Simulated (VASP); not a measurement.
Wanted: the native input for a VASP 6.6.1 run.

| Property | Result |
| --- | --- |
| Task | single point |
| Functional | LDA |
| Potentials or basis | VASP PAW LDA potentials, release 64 (Cd, C, As) |
| Cutoff | 600 eV |
| k mesh | 6 × 6 × 2 |
| Occupations | fermi-dirac, width 0.02 eV |
| Spin | no spin polarisation |
| Dipole correction | no |
| Further INCAR settings | ALGO = Normal; EDIFF = 1e-06; NBANDS = 21 |

The structure of CdAs2C lies in POSCAR:

```
CdAs2C
1.0
    3.0347229467      0.0000000000      0.0000000000
   -1.5173614734      2.6281471653      0.0000000000
    0.0000000000      0.0000000000      9.2479045142
Cd C As
1 1 2
Direct
    0.3333333333      0.6666666667      0.0836718612
    0.6666666667      0.3333333333      0.5175185980
    0.3333333333      0.6666666667      0.4176920638
    0.6666666667      0.3333333333      0.7311174770
```

The input as run:

INCAR

```
ALGO = Normal
EDIFF = 1E-6
ENCUT = 600
GGA_COMPAT = F
ISIF = 2
ISMEAR = -1
LASPH = T
LCHARG = F
LREAL = F
LWAVE = F
NBANDS = 21
NELM = 120
PREC = Accurate
SIGMA = 0.02
```

KPOINTS

```
k-points
0
Gamma
  6 6 2
```

Potentials or basis: VASP PAW LDA potentials, release 64 (Cd, C, As).

Run with:

```sh
$ cat potpaw_LDA.64/Cd/POTCAR potpaw_LDA.64/C/POTCAR potpaw_LDA.64/As/POTCAR > POTCAR
$ mpirun -np 1 vasp_std > vasp.out
```

It gave:

```yaml
Pressure: -2.8 GPa
Largest_force: 0.152 eV/Å
Band_gap_on_the_k_mesh: zero (bands 13 and 14 overlap by 2.21 eV)
```

Caveat: the k points lie up to 0.40 Å⁻¹ apart, too coarse for converged energies and pressures of a metal.

Run time: 20 s on 1 thread of Intel Xeon 8481C, with other jobs on the host, peak memory 0.18 GiB.
